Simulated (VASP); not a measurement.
AlAs, 2 atoms in the cell. The cell holds a slab with vacuum, 2 atoms: a = 3.813 Å, b = 3.813 Å, c = 28.000 Å, α = 90.00°, β = 90.00°, γ = 120.00°. 

| Quantity | Value |
| --- | --- |
| Program | VASP 6.6.1 |
| Task | single point |
| Functional | PBE |
| Dispersion | D3(BJ) |
| Potentials or basis | VASP PAW PBE potentials, release 64 (Al, As) |
| Cutoff | 400 eV |
| k mesh | 9 × 9 × 1 |
| Occupations | gaussian, width 0.02 eV |
| Spin | no spin polarisation |
| Dipole correction | yes |
| Further INCAR settings | ALGO = Normal; EDIFF = 1e-06; NBANDS = 11; NELMDL = -8 |

Potentials or basis: VASP PAW PBE potentials, release 64 (Al, As).

The run is started by

```bash
$ cat potpaw_PBE.64/Al/POTCAR potpaw_PBE.64/As/POTCAR > POTCAR
$ mpirun -np 1 vasp_std > vasp.out
```

Hardware: 1 thread of Intel Xeon 8481C, on a shared host.

How long does it take, and how much memory?

Wall time 47 s on 1 thread of Intel Xeon 8481C (shared host), peak memory 0.36 GiB. Counts: scf iterations 24, k points 12.
